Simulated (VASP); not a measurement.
Gd:

```xyz
2
Lattice="3.4842 0.0000 0.0000 -1.7421 3.0174 0.0000 0.0000 0.0000 5.5867" Properties=species:S:1:pos:R:3 pbc="T T T"
Gd    0.0000    2.0116    1.3967
Gd    1.7421    1.0058    4.1900
```

Base run:

- Program: VASP 6.6.1
- Functional: LDA
- Potentials or basis: VASP PAW PBE potentials, release 64 (Gd)
- Cutoff: 520 eV
- k mesh: 10 × 10 × 6
- Occupations: methfessel-paxton, width 0.01 eV
- Spin: collinear spin, ferromagnetic start
- Starting moments: [7.214, 7.214] μB

Its results: pressure 0.1 GPa; net moment 14.72 μB per cell; site moments Gd +6.91 μB.

Question: The run is repeated on the same cell with these changes: occupations from methfessel-paxton, width 0.01 eV to methfessel-paxton, width 0.03 eV. What comes out?

Answer: Pressure -0.4 GPa; net moment 14.67 μB per cell; site moments Gd +6.90 μB.

Caveats: the PAW data sets were made with another functional, which shifts forces and pressure a little.

Of two timed runs behind this (LDA single point; inputs of 2 atoms), the shorter needed 10 min of wall time and the longer 11 min, on one MPI rank of Intel Xeon 6975P-C (Granite Rapids). Launch command: `mpirun -np 1 vasp_std > vasp.out`. The hosts were shared with other jobs, which can slow a run.
